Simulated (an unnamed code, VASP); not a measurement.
# One calculation of TiW2N3, two programs

```xyz
12
Lattice="0.0000 0.0000 2.8144 4.9744 0.0000 0.0000 0.0000 8.6159 0.0000" Properties=species:S:1:pos:R:3 pbc="T T T"
Ti    0.0000    0.0000    1.4072
Ti    2.4872    4.3080    1.4072
W     2.4872    1.4360    1.4072
W     0.0000    5.7440    1.4072
W     0.0000    2.8720    1.4072
W     2.4872    7.1800    1.4072
N     3.3208    0.0000    0.0000
N     0.8336    4.3080    0.0000
N     0.8268    1.4321    0.0000
N     3.3140    5.7400    0.0000
N     3.3140    2.8759    0.0000
N     0.8268    7.1839    0.0000
```

Alike in both runs: task single point; functional PBE; k mesh 8 × 4 × 4; occupations gaussian, width 0.2 eV; no spin polarisation.

|  | VASP | unnamed code |
| --- | --- | --- |
| version | VASP 6.6.1 | unnamed code |
| potentials or method | VASP PAW PBE potentials, release 64 (Ti_sv, W_sv, N) | scalar-relativistic, plane waves, PAW |
| plane-wave cutoff (eV) | 520 | 420 |
| valence electrons in the cell | 110 | 110 |

The unnamed code gave:

```
gap on the k mesh at the Fermi level (eV)                     : none
pressure (GPa)                                                : 0.0
traceless stress, the component that is largest in VASP (GPa) : -0.62
rms of the force components (eV/Å)                            : 0.013
```

Problem. What did VASP give for the same quantities?

Solution. gap on the k mesh at the Fermi level (eV): none; pressure (GPa): 1.2; traceless stress, the component that is largest in VASP (GPa): -0.76; rms of the force components (eV/Å): 0.020.

Atom by atom the forces differ by 0.014 eV/Å (rms over components). A gap of «none» marks a metal or a gap that the smearing closes.

Neither program's run includes spin-orbit coupling.

Run times:

|  | VASP | unnamed code |
| --- | --- | --- |
| wall time | not given | 4.6 s |
| run on | 1 core | 4 threads |
| processor | virtual AMD Turin | Intel Xeon 6975P-C (Granite Rapids) |
| launch command | `mpirun -np 1 vasp_std > vasp.out` | `dft run input.yaml --threads 4 --pin off --max-ram 8192MiB --backend cpu --events-out ev --progress --plain --runs-dir out` |

Each time is that of a single run on a host shared with other jobs, which can slow it. A run may also have computed things that aren't shown. The unnamed code was a development build.
